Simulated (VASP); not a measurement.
# CoO (R-3m) in VASP: single point with PBE

Aim: the single point of CoO with PBE.

Everything below comes from runs of VASP 6.6.1. Logs are shortened: lines on timing, memory, paths and dates and some standing lists are left out, and cuts for length are marked.

## Step 1: The cell of the first run

It takes space group R-3m (No. 166, trigonal). Conventional cell: a = 3.091 Å, b = 3.091 Å, c = 6.895 Å, α = 90.00°, β = 90.00°, γ = 120.00°. Co (site symmetry -3m) has 6 O at 2.12 Å and 12 Co at 2.91 to 3.09 Å within 3.1 Å. Within 3.1 Å of O (site symmetry -3m) lie 6 Co at 2.12 Å and 12 O at 2.91 to 3.09 Å.

## Step 2: Single point, PBE, collinear spin, ferromagnetic start

Contents of INCAR:

```
SYSTEM = CoO
ALGO     = Normal         ! electronic algorithm
EDIFF    = 1E-6           ! SCF threshold, eV
ENCUT    = 520            ! plane-wave cutoff, eV
GGA      = PE             ! functional
ISIF     = 2              ! what is computed and relaxed
ISMEAR   = 0              ! smearing method
ISPIN    = 2              ! spin polarisation
LASPH    = .True.         ! aspherical terms in the spheres
LCHARG   = .True.         ! write CHGCAR
LELF     = .True.         ! ELF
LMAXMIX  = 4              ! l up to which the mixer works
LORBIT   = 11             ! projections on sites
LREAL    = .False.        ! projectors in reciprocal space
LVHAR    = .True.       
LWAVE    = .False.        ! write WAVECAR
MAGMOM   = 2.7 0.34       ! initial moments
NBANDS   = 18             ! bands
NELM     = 150            ! most SCF steps
PREC     = Accurate       ! precision mode
SIGMA    = 0.15           ! smearing width, eV
```

Contents of KPOINTS:

```
k-points
0
Gamma
  24 24 24
  0 0 0
```

Contents of POSCAR:

```
CoO
1.0
    1.5453433649      0.8922044077      2.2984937063
   -1.5453433649      0.8922044077      2.2984937063
    0.0000000000     -1.7844088155      2.2984937063
Co O
1 1
Direct
    0.0000000000      0.0000000000      0.0000000000
    0.5000000000      0.5000000000      0.5000000000
```

Potentials or basis: VASP PAW PBE potentials, release 64 (Co, O).

Launch:

```
cat potpaw_PBE.64/Co/POTCAR potpaw_PBE.64/O/POTCAR > POTCAR
mpirun -np 1 vasp_std > vasp.out
```

OUTCAR:

```text
SYSTEM = CoO
   EDIFF = 1E-6
   ENCUT = 520
   GGA = PE
   ISIF = 2
   ISMEAR = 0
   ISPIN = 2
   LASPH = .True.
   LORBIT = 11
   LREAL = .False.
   NELM = 150
   PREC = Accurate

 ion  position               nearest neighbor table
   1  0.000  0.000  0.000-   2 2.12   2 2.12   2 2.12   2 2.12   2 2.12   2 2.12
   2  0.500  0.500  0.500-   1 2.12   1 2.12   1 2.12   1 2.12   1 2.12   1 2.12

  LATTYP: Found a trigonal (rhomboedric) cell.
 ALAT       =     2.9098433185
 COS(alpha) =     0.4359199119

  Lattice vectors:

 A1 = (   1.5453433649,   0.8922044077,   2.2984937063)
 A2 = (  -1.5453433649,   0.8922044077,   2.2984937063)
 A3 = (   0.0000000000,  -1.7844088155,   2.2984937063)

Analysis of symmetry for initial positions (statically):
=====================================================================
 Subroutine PRICEL returns:
 Original cell was already a primitive cell.

 Routine SETGRP: Setting up the symmetry group for a
 trigonal (rhombohedral) supercell.

 Subroutine GETGRP returns: Found 12 space group operations
 (whereof 12 operations were pure point group operations)
 out of a pool of 12 trial point group operations.

The static configuration has the point symmetry D_3d.

Analysis of symmetry for dynamics (positions and initial velocities):
=====================================================================
 Subroutine PRICEL returns:
 Original cell was already a primitive cell.

 Routine SETGRP: Setting up the symmetry group for a
 trigonal (rhombohedral) supercell.

 Subroutine GETGRP returns: Found 12 space group operations
 (whereof 12 operations were pure point group operations)
 out of a pool of 12 trial point group operations.

The dynamic configuration has the point symmetry D_3d.

Analysis of structural, dynamic, and magnetic symmetry:
=====================================================================
 Subroutine PRICEL returns:
 Original cell was already a primitive cell.

 Routine SETGRP: Setting up the symmetry group for a
 trigonal (rhombohedral) supercell.

 Subroutine GETGRP returns: Found 12 space group operations
 (whereof 12 operations were pure point group operations)
 out of a pool of 12 trial point group operations.

The overall configuration has the point symmetry D_3d.

 Subroutine INISYM returns: Found 12 space group operations
 (whereof 12 operations are pure point group operations),
 and found     1 'primitive' translations

----------------------------------------------------------------------------------------

                                     Primitive cell

  volume of cell :      19.0145

  direct lattice vectors                    reciprocal lattice vectors
     1.545343365  0.892204408  2.298493706     0.323552688  0.186803232  0.145022513
    -1.545343365  0.892204408  2.298493706    -0.323552688  0.186803232  0.145022513
     0.000000000 -1.784408815  2.298493706     0.000000000 -0.373606463  0.145022513

  length of vectors
     2.909843319  2.909843319  2.909843319     0.400765915  0.400765915  0.400765915

  position of ions in fractional coordinates (direct lattice)
     0.000000000  0.000000000  0.000000000
     0.500000000  0.500000000  0.500000000

  ion indices of the primitive-cell ions
   primitive index   ion index
                 1           1
                 2           2

----------------------------------------------------------------------------------------

 KPOINTS: k-points

Automatic generation of k-mesh.
 Grid dimensions read from file:
 generate k-points for:   24   24   24

 Generating k-lattice:

  Cartesian coordinates                     Fractional coordinates (reciprocal lattice)
     0.013481362  0.007783468  0.006042605     0.041666667  0.000000000  0.000000000
    -0.013481362  0.007783468  0.006042605     0.000000000  0.041666667  0.000000000
     0.000000000 -0.015566936  0.006042605    -0.000000000 -0.000000000  0.041666667

  Length of vectors
     0.016698580  0.016698580  0.016698580

  Shift w.r.t. Gamma in fractional coordinates (k-lattice)
     0.000000000  0.000000000  0.000000000

 Subroutine IBZKPT returns following result:
 ===========================================

 Found   1313 irreducible k-points:

 Following reciprocal coordinates:
            Coordinates               Weight
  0.000000  0.000000  0.000000      1.000000
  0.041667  0.000000 -0.000000      6.000000
  0.083333 -0.000000 -0.000000      6.000000
  0.125000  0.000000 -0.000000      6.000000
  0.166667 -0.000000  0.000000      6.000000
  0.208333 -0.000000  0.000000      6.000000
[... 16 lines left out ...]
  0.416667  0.041667 -0.000000     12.000000
  0.458333  0.041667 -0.000000     12.000000
 [... further k-points ...]
   k-points           NKPTS =   1313   k-points in BZ     NKDIM =   1313   number of bands    NBANDS=     18
   number of dos      NEDOS =    301   number of ions     NIONS =      2
   total plane-waves  NPLWV =  13824
   dimension x,y,z NGX =    24 NGY =   24 NGZ =   24
   dimension x,y,z NGXF=    48 NGYF=   48 NGZF=   48
   ions per type =               1   1
   NGX,Y,Z   is equivalent  to a cutoff of  13.71, 13.71, 13.71 a.u.
   NGXF,Y,Z  is equivalent  to a cutoff of  27.42, 27.42, 27.42 a.u.
 SYSTEM =  CoO
   PREC   = accura    normal or accurate (medium, high low for compatibility)
   ISTART =      0    job   : 0-new  1-cont  2-samecut
   ICHARG =      2    charge: 1-file 2-atom 10-const
   ISPIN  =      2    spin polarized calculation?
   LNONCOLLINEAR =      F non collinear calculations
   LSORBIT =      F    spin-orbit coupling
   LASPH  =      T    aspherical Exc in radial PAW
   ENCUT  =  520.0 eV  38.22 Ry    6.18 a.u.   5.41  5.41  5.41*2*pi/ulx,y,z
   NELM   =    150;   NELMIN=  2; NELMDL= -5     # of ELM steps
   EDIFF  = 0.1E-05   stopping-criterion for ELM
   LREAL  =      F    real-space projection
   EDIFFG = 0.1E-04   stopping-criterion for IOM
   NSW    =      0    number of steps for IOM
   IBRION =     -1    ionic relax: 0-MD 1-quasi-New 2-CG
   NFREE  =      0    steps in history (QN), initial steepest desc. (CG)
   ISIF   =      2    stress and relaxation
   ISYM   =      2    0-nonsym 1-usesym 2-fastsym
   POTIM  = 0.5000    time-step for ionic-motion
   TEBEG  =    0.0;   TEEND  =   0.0 temperature during run
   PSTRESS=    0.0 pullay stress
   NELECT =      15.0000    total number of electrons
   NUPDOWN=      -1.0000    fix difference up-down
   EMIN   =  10.00;   EMAX   =-10.00  energy-range for DOS
   EFERMI =   0.00;   METHOD = LEGACY
   ISMEAR =     0;   SIGMA  =   0.15  broadening in eV -4-tet -1-fermi 0-gaus
   EFERMI_NEDOS =   21; number of points for ismear=-14 and -15
   IALGO  =     38    algorithm
   IMIX   =      4    mixing-type and parameters
     AMIX     =   0.40;   BMIX     =  1.00
     AMIX_MAG =   1.60;   BMIX_MAG =  1.00
  volume/ion in A,a.u.               =       9.51        64.16
  Fermi-wavevector in a.u.,A,eV,Ry     =   1.512669  2.858530 31.132414  2.288168
  Thomas-Fermi vector in A             =   2.622563
   LORBIT       =     11    0 simple, 1 ext, 2 COOP (PROOUT), +10 PAW based schemes
   GGA     = PE    functional components
   LHFCALC =     F    Hartree Fock is set to
   AEXX    =    0.0000 exact exchange contribution
   IVDW    =     0    specifies the selected vdW correction
   LEPSILON=     F    determine dielectric tensor
   LRPA    =     F    only Hartree local field effects (RPA)
 spin polarized calculation
 Gauss-broadening in eV      SIGMA  =   0.15
  energy-cutoff  :      520.00
  volume of cell :       19.01
 maximum number of plane-waves:       528
 NGX is ok and might be reduce to    24

 number of electron      15.0000001 magnetization       2.8275107

 Free energy of the ion-electron system (eV)
  ---------------------------------------------------
  ext. energy  EPLUGINS =         0.00000000
  ---------------------------------------------------
  free energy    TOTEN  =       -13.07472104 eV

  energy without entropy =      -13.03616206  energy(sigma->0) =      -13.05544155

 E-fermi :   8.0809     XC(G=0): -12.5085

 val. band max:        8.0807099480   @ k =  -0.3750   0.0833   0.0417
 cond. band min:       8.0810360538   @ k =  -0.1667   0.2500   0.1667
 fundamental gap:      0.0003261059
 Fermi energy:         8.0809409062

 spin component 1

 k-point     1 :       0.0000    0.0000    0.0000
  band No.  band energies     occupation
      1     -12.1935      1.00000
      2       4.7632      1.00000
      3       4.7632      1.00000
      4       4.7915      1.00000
      5       4.7915      1.00000
      6       4.9845      1.00000
[... 10 lines left out ...]
     17      31.4720      0.00000
     18      33.3818      0.00000

 k-point     2 :       0.0417    0.0000   -0.0000
  band No.  band energies     occupation
      1     -12.1756      1.00000
      2       4.3919      1.00000
      3       4.4603      1.00000
      4       4.7273      1.00000
      5       4.9463      1.00000
      6       4.9943      1.00000
[... 10 lines left out ...]
     17      31.1550      0.00000
     18      33.6629      0.00000

 k-point     3 :       0.0833   -0.0000   -0.0000
  band No.  band energies     occupation
      1     -12.1230      1.00000
      2       4.0108      1.00000
      3       4.0184      1.00000
      4       4.3828      1.00000
      5       4.9822      1.00000
      6       5.1035      1.00000
[... 412 lines left out ...]
 k-point    23 :       0.4167    0.0417   -0.0000
  band No.  band energies     occupation
      1     -11.0979      1.00000
      2       0.1504      1.00000
      3       2.0433      1.00000
      4       2.6145      1.00000
      5       5.5012      1.00000
      6       5.7834      1.00000
[... 10 lines left out ...]
     17      34.3566      0.00000
     18      35.6877      0.00000

 k-point    24 :       0.4583    0.0417   -0.0000
  band No.  band energies     occupation
      1     -11.0156      1.00000
      2      -0.0584      1.00000
      3       1.9681      1.00000
      4       2.5261      1.00000
      5       5.5490      1.00000
      6       5.8140      1.00000
[... 10 lines left out ...]
     17      34.0924      0.00000
     18      35.1682      0.00000

 [... further k-points ...]

 spin component 2

 k-point     1 :       0.0000    0.0000    0.0000
  band No.  band energies     occupation
      1     -11.7211      1.00000
      2       5.2977      1.00000
      3       5.2977      1.00000
      4       5.8910      1.00000
      5       6.8128      1.00000
      6       6.8128      1.00000
[... 10 lines left out ...]
     17      32.4265      0.00000
     18      34.1869      0.00000

 k-point     2 :       0.0417    0.0000   -0.0000
  band No.  band energies     occupation
      1     -11.7029      1.00000
      2       5.1339      1.00000
      3       5.2296      1.00000
      4       5.7987      1.00000
      5       6.8405      1.00000
      6       6.8762      1.00000
[... 10 lines left out ...]
     17      32.0644      0.00000
     18      34.4777      0.00000

 k-point     3 :       0.0833   -0.0000   -0.0000
  band No.  band energies     occupation
      1     -11.6490      1.00000
      2       4.7110      1.00000
      3       5.0507      1.00000
      4       5.5914      1.00000
      5       6.9096      1.00000
      6       6.9989      1.00000
[... 412 lines left out ...]
 k-point    23 :       0.4167    0.0417   -0.0000
  band No.  band energies     occupation
      1     -10.5947      1.00000
      2       0.6837      1.00000
      3       3.3758      1.00000
      4       3.9831      1.00000
      5       7.6035      1.00000
      6       7.7539      0.99898
[... 10 lines left out ...]
     17      34.8105      0.00000
     18      36.1954      0.00000

 k-point    24 :       0.4583    0.0417   -0.0000
  band No.  band energies     occupation
      1     -10.5097      1.00000
      2       0.4664      1.00000
      3       3.3001      1.00000
      4       3.8975      1.00000
      5       7.6746      0.99994
      6       7.7827      0.99754
[... 10 lines left out ...]
     17      34.5700      0.00000
     18      35.6671      0.00000

 [... further k-points ...]

------------------------ aborting loop because EDIFF is reached ----------------------------------------

  FORCE on cell =-STRESS in cart. coord.  units (eV):
  Direction    XX          YY          ZZ          XY          YZ          ZX
  --------------------------------------------------------------------------------------
  -------------------------------------------------------------------------------------
  Total       -0.1031212     -0.1031212     -0.0245528      0.0000000      0.0000000      0.0000000
  in kB       -8.6890991     -8.6890991     -2.0688423      0.0000000      0.0000000      0.0000000
  external PRESSURE =      -6.4823468 kB  Pullay stress =       0.0000000 kB

 VOLUME and BASIS-vectors are now :
 -----------------------------------------------------------------------------
  energy-cutoff  :      520.00
  volume of cell :       19.01
      direct lattice vectors                 reciprocal lattice vectors
     1.545343365  0.892204408  2.298493706     0.323552688  0.186803232  0.145022513
    -1.545343365  0.892204408  2.298493706    -0.323552688  0.186803232  0.145022513
     0.000000000 -1.784408815  2.298493706     0.000000000 -0.373606463  0.145022513

 POSITION                                       TOTAL-FORCE (eV/Angst)
 -----------------------------------------------------------------------------------
      0.00000      0.00000      0.00000         0.000000      0.000000     -0.000000
      0.00000     -0.00000      3.44774        -0.000000     -0.000000      0.000000
 -----------------------------------------------------------------------------------
    total drift:                               -0.000000      0.000000     -0.000000

  FREE ENERGIE OF THE ION-ELECTRON SYSTEM (eV)
  ---------------------------------------------------
  free  energy   TOTEN  =       -13.0747210395 eV

  energy  without entropy=      -13.0361620585  energy(sigma->0) =      -13.05544155

 total charge

# of ion       s       p       d       tot
------------------------------------------
    1        0.299   0.365   7.156   7.820
    2        1.557   3.425   0.000   4.982
--------------------------------------------------
tot          1.856   3.789   7.156  12.802

 magnetization (x)

# of ion       s       p       d       tot
------------------------------------------
    1        0.020   0.018   2.462   2.500
    2        0.029   0.251   0.000   0.279
--------------------------------------------------
tot          0.048   0.269   2.462   2.779
```

Wall time 22 min (1 thread of Oxide Virtual Turin-like, shared host); peak memory 0.69 GiB.

What came out:

```
Free energy                                           : -13.0747 eV
Pressure                                              : -0.6 GPa
Net moment                                            : 2.83 μB per cell
Site moments                                          : Co +2.50; O +0.28 μB
Valence electrons inside the program's atomic spheres : Co 7.82; O 4.98
```

Stress tensor (GPa, compression positive):
```
-0.87  0.00  0.00
 0.00 -0.87  0.00
 0.00  0.00 -0.21
```

Caveat: a cell with one magnetic atom can't hold antiferromagnetic order, which such compounds often take; semilocal functionals often make such compounds metallic where correlation or magnetic order opens a gap, which also shifts bond lengths. With open d or f shells a metallic result of PBE can be an artefact of self-interaction; +U or a hybrid may open a gap.
